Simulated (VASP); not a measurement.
# Li4ScIn2 (R3m) in VASP: a series of runs

The runs below take Li4ScIn2 through relaxation of cell and atoms, single point, with PBEsol.

All numbers are computed with VASP 6.6.1; they aren't measurements. Logs are shortened: lines on timing, memory, paths and dates and some standing lists are left out, and cuts for length are marked.

### 1 The cell of the first run

It takes space group R3m (No. 160, trigonal). Conventional cell: a = 4.849 Å, b = 4.849 Å, c = 19.917 Å, α = 90.00°, β = 90.00°, γ = 120.00°. Within 3.5 Å of In (site symmetry 3m) lie 10 Li at 2.67 to 3.39 Å and 1 In at 2.80 Å and 3 Sc at 2.98 Å. In (site symmetry 3m) has 1 In at 2.80 Å and 1 Sc at 2.83 Å and 12 Li at 3.03 to 3.45 Å within 3.7 Å. Within 3.4 Å of Sc (site symmetry 3m) lie 10 Li at 2.54 to 3.33 Å and 4 In at 2.83 to 2.98 Å. Within 3.6 Å of Li (site symmetry 3m) lie 5 Li at 2.70 to 3.20 Å and 3 Sc at 2.94 Å and 6 In at 3.39 to 3.40 Å. Li (site symmetry 3m) has 5 Li at 2.70 to 3.18 Å and 6 In at 2.91 to 3.45 Å and 3 Sc at 3.33 Å within 3.6 Å. Li (site symmetry 3m) has 1 Sc at 2.54 Å and 4 Li at 2.90 to 3.20 Å and 6 In at 3.07 to 3.19 Å within 3.4 Å. Li (site symmetry 3m) has 4 In at 2.67 to 3.03 Å and 4 Li at 2.90 to 3.18 Å and 3 Sc at 3.25 Å within 3.5 Å.

### 2 Relaxation of cell and atoms, PBEsol

File INCAR:

```
ALGO = Normal
EDIFF = 1E-6
EDIFFG = -0.01
ENCUT = 600
GGA = PS
IBRION = 2
ISIF = 3
ISMEAR = -1
LASPH = T
LCHARG = F
LREAL = F
LWAVE = F
NELM = 60
NSW = 60
PREC = Accurate
SIGMA = 0.0657
```

File KPOINTS:

```
k-points
0
Gamma
  5 5 5
```

File POSCAR:

```
Li4ScIn2
1.0
    4.8493000000      0.0000000000      0.0000000000
   -2.4246500000      4.1996240000      0.0000000000
   -2.4246500000      1.3998750000      6.6391470000
In Sc Li
2 1 4
Direct
    0.4069500000      0.5930500000      0.2208500000
    0.2664500000      0.7335500000      0.7993500000
    0.1244000000      0.8756000000      0.3732000000
    0.8360000000      0.1640000000      0.5080000000
    0.7006000000      0.2994000000      0.1018000000
    0.9967000000      0.0033000000      0.9901000000
    0.5410000000      0.4590000000      0.6230000000
```

Potentials or basis: VASP PAW PBE potentials, release 64 (In_d, Sc_sv, Li_sv).

On the command line:

```
> cat potpaw_PBE.64/In_d/POTCAR potpaw_PBE.64/Sc_sv/POTCAR potpaw_PBE.64/Li_sv/POTCAR > POTCAR
> mpirun -np 1 vasp_std > vasp.out
```

OUTCAR:

```text
EDIFF = 1E-6
   EDIFFG = -0.01
   ENCUT = 600
   GGA = PS
   IBRION = 2
   ISIF = 3
   ISMEAR = -1
   LASPH = T
   LREAL = F
   NELM = 60
   NSW = 60
   PREC = Accurate

 ion  position               nearest neighbor table
   1  0.407  0.593  0.221-   7 2.67   2 2.80   5 2.91   5 2.91   5 2.91   3 2.98   3 2.98   3 2.98
                             6 3.19   6 3.19   6 3.19
   2  0.266  0.734  0.799-   1 2.80   3 2.83   7 3.03   7 3.03   7 3.03   6 3.07   6 3.07   6 3.07

   3  0.124  0.876  0.373-   6 2.54   2 2.83   4 2.94   4 2.94   4 2.94   1 2.98   1 2.98   1 2.98

   4  0.836  0.164  0.508-   3 2.94   3 2.94   3 2.94
   5  0.701  0.299  0.102-   1 2.91   1 2.91   1 2.91
   6  0.997  0.003  0.990-   3 2.54   2 3.07   2 3.07   2 3.07   1 3.19   1 3.19   1 3.19
   7  0.541  0.459  0.623-   1 2.67   2 3.03   2 3.03   2 3.03

  LATTYP: Found a trigonal (rhomboedric) cell.
 ALAT       =     7.2053360332
 COS(alpha) =     0.7735247293

  Lattice vectors:

 A1 = (   0.0000000000,  -2.7997490000,   6.6391470000)
 A2 = (   2.4246500000,   1.3998750000,   6.6391470000)
 A3 = (  -2.4246500000,   1.3998750000,   6.6391470000)

Analysis of symmetry for initial positions (statically):
=====================================================================
 Subroutine PRICEL returns:
 Original cell was already a primitive cell.

 Routine SETGRP: Setting up the symmetry group for a
 trigonal (rhombohedral) supercell.

 Subroutine GETGRP returns: Found  6 space group operations
 (whereof  6 operations were pure point group operations)
 out of a pool of 12 trial point group operations.

The static configuration has the point symmetry C_3v.

Analysis of symmetry for dynamics (positions and initial velocities):
=====================================================================
 Subroutine PRICEL returns:
 Original cell was already a primitive cell.

 Routine SETGRP: Setting up the symmetry group for a
 trigonal (rhombohedral) supercell.

 Subroutine GETGRP returns: Found  6 space group operations
 (whereof  6 operations were pure point group operations)
 out of a pool of 12 trial point group operations.

The dynamic configuration has the point symmetry C_3v.

 Subroutine INISYM returns: Found  6 space group operations
 (whereof  6 operations are pure point group operations),
 and found     1 'primitive' translations

----------------------------------------------------------------------------------------

[... 98 lines left out ...]
   EDIFFG = -.1E-01   stopping-criterion for IOM
   NSW    =     60    number of steps for IOM
   IBRION =      2    ionic relax: 0-MD 1-quasi-New 2-CG
   NFREE  =      1    steps in history (QN), initial steepest desc. (CG)
   ISIF   =      3    stress and relaxation
   ISYM   =      2    0-nonsym 1-usesym 2-fastsym
   POTIM  = 0.5000    time-step for ionic-motion
   TEBEG  =    0.0;   TEEND  =   0.0 temperature during run
   PSTRESS=    0.0 pullay stress
   NELECT =      49.0000    total number of electrons
   NUPDOWN=      -1.0000    fix difference up-down
   EMIN   =  10.00;   EMAX   =-10.00  energy-range for DOS
   EFERMI =   0.00;   METHOD = LEGACY
   ISMEAR =    -1;   SIGMA  =   0.07  broadening in eV -4-tet -1-fermi 0-gaus
   EFERMI_NEDOS =   21; number of points for ismear=-14 and -15
   IALGO  =     38    algorithm
   IMIX   =      4    mixing-type and parameters
     AMIX     =   0.40;   BMIX     =  1.00
     AMIX_MAG =   1.60;   BMIX_MAG =  1.00
  volume/ion in A,a.u.               =      19.32       130.35
  Fermi-wavevector in a.u.,A,eV,Ry     =   1.167185  2.205659 18.535493  1.362320
  Thomas-Fermi vector in A             =   2.303688
   LORBIT       =      0    0 simple, 1 ext, 2 COOP (PROOUT), +10 PAW based schemes
   GGA     = PS    functional components
   LHFCALC =     F    Hartree Fock is set to
   AEXX    =    0.0000 exact exchange contribution
   IVDW    =     0    specifies the selected vdW correction
   LEPSILON=     F    determine dielectric tensor
   LRPA    =     F    only Hartree local field effects (RPA)
 conjugate gradient relaxation of ions
 non-spin polarized calculation
  energy-cutoff  :      600.00
  volume of cell :      135.21
 maximum number of plane-waves:      4535
   NGX = 19   NGY = 19   NGZ = 29

--------------------------------------- Ionic step        1  -------------------------------------------

 number of electron      48.9999994 magnetization

 Free energy of the ion-electron system (eV)
  ---------------------------------------------------
  ext. energy  EPLUGINS =         0.00000000
  ---------------------------------------------------
  free energy    TOTEN  =       -21.85599778 eV

  energy without entropy =      -21.80593344  energy(sigma->0) =      -21.83096561

------------------------ aborting loop because EDIFF is reached ----------------------------------------

  FORCE on cell =-STRESS in cart. coord.  units (eV):
  Direction    XX          YY          ZZ          XY          YZ          ZX
  --------------------------------------------------------------------------------------
  -------------------------------------------------------------------------------------
  Total       -1.0375303     -1.0375338      3.8128728      0.0000000      0.0000002     -0.0000000
  in kB      -12.2944647    -12.2945057     45.1815529      0.0000000      0.0000023     -0.0000000
  external PRESSURE =       6.8641941 kB  Pullay stress =       0.0000000 kB
[... 104 lines left out ...]
  FREE ENERGIE OF THE ION-ELECTRON SYSTEM (eV)
  ---------------------------------------------------
  free  energy   TOTEN  =       -22.0819593151 eV

  energy  without entropy=      -22.0403228414  energy(sigma->0) =      -22.06114108

[... ionic steps 4 to 18 ...]

--------------------------------------- Ionic step       19  -------------------------------------------

 number of electron      48.9999997 magnetization

------------------------ aborting loop because EDIFF is reached ----------------------------------------
[... 77 lines left out ...]
--------------------------------------- Ionic step       21  -------------------------------------------

 number of electron      48.9999997 magnetization

 Free energy of the ion-electron system (eV)
  ---------------------------------------------------
  ext. energy  EPLUGINS =         0.00000000
  ---------------------------------------------------
  free energy    TOTEN  =       -22.25953843 eV

  energy without entropy =      -22.22170706  energy(sigma->0) =      -22.24062275

 E-fermi :   4.2060     XC(G=0):  -9.2288

 val. band max:        4.1772133513   @ k =   0.2000  -0.0000   0.2000
 cond. band min:       4.2304528735   @ k =   0.4000   0.0000   0.2000
 fundamental gap:      0.0532395222
 Fermi energy:         4.2060481521

 k-point     1 :       0.0000    0.0000    0.0000
  band No.  band energies     occupation
      1     -45.4989      2.00000
      2     -41.5152      2.00000
      3     -41.3994      2.00000
      4     -41.2466      2.00000
      5     -41.0865      2.00000
      6     -24.2748      2.00000
[... 631 lines left out ...]
  FREE ENERGIE OF THE ION-ELECTRON SYSTEM (eV)
  ---------------------------------------------------
  free  energy   TOTEN  =       -22.2595384344 eV

  energy  without entropy=      -22.2217070610  energy(sigma->0) =      -22.24062275

 reached required accuracy - stopping structural energy minimisation
```

Wall time 28 min (1 thread of Intel Xeon 8259CL, shared host); peak memory 0.37 GiB.

What came out:

* Free energy: -22.2595 eV
* Relaxed volume: 19.11 Å³/atom
* Relaxed cell: a = 4.782 Å, b = 4.782 Å, c = 7.298 Å, α = 70.87°, β = 109.13°, γ = 120.00°
* Space group after relaxing (to 0.1 Å): R3m (No. 160)
* Energy gained by relaxing: 57.6 meV/atom
* Ionic steps: 21
* Pressure after relaxing: 0.0 GPa
* Largest force after relaxing: 0.010 eV/Å
* Band gap on the k mesh: zero (an odd number of electrons rules out a gap without spin polarisation)

Forces in eV/Å, atoms in the order of the input:
```
In   0.000  0.000  0.000
In   0.000  0.000  0.004
Sc   0.000  0.000  0.005
Li   0.000  0.000 -0.004
Li   0.000  0.000  0.005
Li   0.000  0.000  0.000
Li   0.000  0.000 -0.010
```

Step by step:
| step | energy change (eV) | largest force (eV/Å) | pressure (GPa) | volume (Å³) |
| --- | --- | --- | --- | --- |
| 1 | 0.0000 | 1.2892 | 0.69 | 135.21 |
| 2 | -0.1760 | 0.8682 | -0.21 | 136.78 |
| 3 | -0.2260 | 0.5859 | -0.80 | 138.07 |
| 4 | -0.2785 | 0.5093 | -0.34 | 136.10 |
| 5 | -0.3437 | 0.5062 | 1.29 | 130.29 |
| 6 | -0.3745 | 0.3658 | 0.94 | 130.99 |
| 7 | -0.3913 | 0.2684 | 0.52 | 132.02 |
| 8 | -0.3990 | 0.1399 | 0.14 | 133.19 |
| 9 | -0.4006 | 0.0792 | -0.08 | 133.96 |
| 10 | -0.4007 | 0.0763 | -0.09 | 134.03 |
| 11 | -0.4020 | 0.0487 | -0.06 | 133.94 |
| 12 | -0.4025 | 0.0272 | -0.01 | 133.82 |
| 13 | -0.4025 | 0.0273 | -0.01 | 133.83 |
| 14 | -0.4028 | 0.0241 | 0.00 | 133.79 |
| 15 | -0.4029 | 0.0334 | 0.01 | 133.73 |
| 16 | -0.4031 | 0.0286 | 0.01 | 133.73 |
| 17 | -0.4034 | 0.0147 | 0.02 | 133.70 |
| 18 | -0.4031 | 0.0402 | 0.02 | 133.65 |
| 19 | -0.4035 | 0.0117 | 0.01 | 133.69 |
| 20 | -0.4035 | 0.0105 | 0.00 | 133.77 |
| 21 | -0.4035 | 0.0099 | -0.01 | 133.79 |

Final structure:
```cif
data_structure
_symmetry_space_group_name_H-M 'P 1'
_symmetry_Int_Tables_number 1
_cell_length_a 4.7822
_cell_length_b 4.7822
_cell_length_c 7.2977
_cell_angle_alpha 70.874
_cell_angle_beta 109.126
_cell_angle_gamma 120.000
_cell_volume 133.79
loop_
_atom_site_label
_atom_site_type_symbol
_atom_site_fract_x
_atom_site_fract_y
_atom_site_fract_z
_atom_site_occupancy
In1 In 0.40995 0.59005 0.22986 1
In2 In 0.26776 0.73224 0.80327 1
Sc1 Sc 0.12659 0.87341 0.37976 1
Li1 Li 0.84435 0.15565 0.53304 1
Li2 Li 0.69633 0.30367 0.08898 1
Li3 Li 0.97628 0.02372 0.92885 1
Li4 Li 0.55085 0.44915 0.65254 1
```

Caveat: the cutoff is under 1.25 times the usual one of these potentials, so pressure, stress and relaxed cells hold a basis-set (Pulay) error; the PAW data sets were made with another functional, which shifts forces and pressure a little; spin-orbit coupling is left out, which moves the levels of the heavy elements.

### 3 Relaxation of cell and atoms, PBEsol

File INCAR:

```
SYSTEM = Li4ScIn2
PREC = Accurate
ENCUT = 600
EDIFF = 1E-6
ISMEAR = -1
SIGMA = 0.0657
LREAL = .False.
LASPH = .True.
NELM = 80
ALGO = Normal
ISIF = 3
LWAVE = .False.
LCHARG = .False.
GGA = PS
IBRION = 2
NSW = 60
EDIFFG = -0.01
```

File KPOINTS:

```
Automatic mesh
0
Gamma
  5 5 5
  0 0 0
```

POSCAR is that of step 2.

Potentials or basis: VASP PAW PBE potentials, release 64 (In_d, Sc_sv, Li_sv).

On the command line:

```
> cat potpaw_PBE.64/In_d/POTCAR potpaw_PBE.64/Sc_sv/POTCAR potpaw_PBE.64/Li_sv/POTCAR > POTCAR
> mpirun -np 1 vasp_std > vasp.out
```

Wall time 27 min (1 thread of Intel Xeon 8259CL, shared host); peak memory 0.37 GiB.

Results (log left out):

| Property | Result |
| --- | --- |
| Free energy | -22.2595 eV |
| Relaxed volume | 19.11 Å³/atom |
| Relaxed cell | a = 4.782 Å, b = 4.782 Å, c = 7.298 Å, α = 70.87°, β = 109.13°, γ = 120.00° |
| Space group after relaxing (to 0.1 Å) | R3m (No. 160) |
| Energy gained by relaxing | 57.6 meV/atom |
| Ionic steps | 21 |
| Pressure after relaxing | 0.0 GPa |
| Largest force after relaxing | 0.010 eV/Å |
| Band gap on the k mesh | zero (an odd number of electrons rules out a gap without spin polarisation) |

Forces in eV/Å, atoms in the order of the input:
```
In   0.000  0.000  0.000
In   0.000  0.000  0.004
Sc   0.000  0.000  0.005
Li   0.000  0.000 -0.004
Li   0.000  0.000  0.005
Li   0.000  0.000  0.000
Li   0.000  0.000 -0.010
```

Step by step:
```csv
step,energy change (eV),largest force (eV/Å),pressure (GPa),volume (Å³)
1,0.0000,1.2892,0.69,135.21
2,-0.1760,0.8682,-0.21,136.78
3,-0.2260,0.5859,-0.80,138.07
4,-0.2785,0.5093,-0.34,136.10
5,-0.3437,0.5062,1.29,130.29
6,-0.3745,0.3658,0.94,130.99
7,-0.3913,0.2684,0.52,132.02
8,-0.3990,0.1399,0.14,133.19
9,-0.4006,0.0792,-0.08,133.96
10,-0.4007,0.0763,-0.09,134.03
11,-0.4020,0.0487,-0.06,133.94
12,-0.4025,0.0272,-0.01,133.82
13,-0.4025,0.0273,-0.01,133.83
14,-0.4028,0.0241,0.00,133.79
15,-0.4029,0.0334,0.01,133.73
16,-0.4031,0.0286,0.01,133.73
17,-0.4034,0.0147,0.02,133.70
18,-0.4031,0.0402,0.02,133.65
19,-0.4035,0.0117,0.01,133.69
20,-0.4035,0.0105,0.00,133.77
21,-0.4035,0.0099,-0.01,133.79
```

Final structure:
```xyz
7
Lattice="4.7822 0.0000 0.0000 -2.3911 4.1415 0.0000 -2.3911 1.3805 6.7552" Properties=species:S:1:pos:R:3 pbc="T T T"
In    0.0000    2.7610    1.5527
In   -2.3911    4.1415    5.4263
Sc   -2.3911    4.1415    2.5654
Li    2.3911    1.3805    3.6008
Li    2.3911    1.3805    0.6011
Li    2.3911    1.3805    6.2746
Li    0.0000    2.7610    4.4080
```

Levels at points of the mesh, in eV from the Fermi level:
| k point | band 21 | band 22 | band 23 | band 24 | band 25 | band 26 | band 27 | band 28 |
| --- | --- | --- | --- | --- | --- | --- | --- | --- |
| (0.00, 0.00, 0.00) | -2.86 | -0.57 | -0.57 | 0.58 | 0.58 | 0.79 | 2.15 | 2.15 |

Caveat: the cutoff is under 1.25 times the usual one of these potentials, so pressure, stress and relaxed cells hold a basis-set (Pulay) error; the PAW data sets were made with another functional, which shifts forces and pressure a little; spin-orbit coupling is left out, which moves the levels of the heavy elements.

### 4 Single point, PBEsol

This run uses another cell than the first one, of 19.14 Å³/atom.

File INCAR:

```
PREC = Accurate
ENCUT = 520
EDIFF = 1E-6
ISMEAR = -1
SIGMA = 0.0657
LREAL = False
LASPH = True
NELM = 80
ALGO = Normal
ISIF = 2
LWAVE = False
LCHARG = False
GGA = PS
NBANDS = 34
```

File KPOINTS:

```
Automatic mesh
0
Gamma
  5 5 5
```

File POSCAR:

```
Li4ScIn2
1.0
    4.7856914528      0.0000000000      0.0000000000
   -2.3928457264      4.1445303728     -0.0000001040
   -2.3928457264      1.3815102938      6.7551597537
In Sc Li
2 1 4
Direct
    0.4100135996      0.5899864004      0.2300407987
    0.2678176974      0.7321823026      0.8034530921
    0.1266357679      0.8733642321      0.3799073037
    0.8441919161      0.1558080839      0.5325757484
    0.6965446031      0.3034553969      0.0896338092
    0.9762013168      0.0237986832      0.9286039504
    0.5506950992      0.4493049008      0.6520852975
```

On the command line:

```
> cat potpaw_PBE.64/In_d/POTCAR potpaw_PBE.64/Sc_sv/POTCAR potpaw_PBE.64/Li_sv/POTCAR > POTCAR
> mpirun -np 1 vasp_std > vasp.out
```

It took 1.9 min on 1 thread of Intel Xeon 8481C, shared host; peak memory 0.29 GiB.

It converged, with:

| Quantity | Value |
| --- | --- |
| Free energy | -22.2556 eV |
| Band gap on the k mesh | zero (an odd number of electrons rules out a gap without spin polarisation) |

Forces on the atoms (eV/Å):
```
In   0.000  0.000  0.002
In   0.000  0.000  0.002
Sc   0.000  0.000  0.001
Li   0.000  0.000 -0.001
Li   0.000  0.000 -0.003
Li   0.000  0.000  0.001
Li   0.000  0.000 -0.001
```

Levels at points of the mesh, in eV from the Fermi level:
| k point | band 20 | band 21 | band 22 | band 23 | band 24 | band 25 | band 26 | band 27 | band 28 | band 29 |
| --- | --- | --- | --- | --- | --- | --- | --- | --- | --- | --- |
| (0.00, 0.00, 0.00) | -4.83 | -2.86 | -0.57 | -0.57 | 0.58 | 0.58 | 0.79 | 2.15 | 2.15 | 3.10 |

Caveat: the cutoff is under 1.25 times the usual one of these potentials, so pressure, stress and relaxed cells hold a basis-set (Pulay) error; the PAW data sets were made with another functional, which shifts forces and pressure a little; spin-orbit coupling is left out, which moves the levels of the heavy elements.

The gap in the log of VASP goes by the Fermi energy; the results here count the filled bands.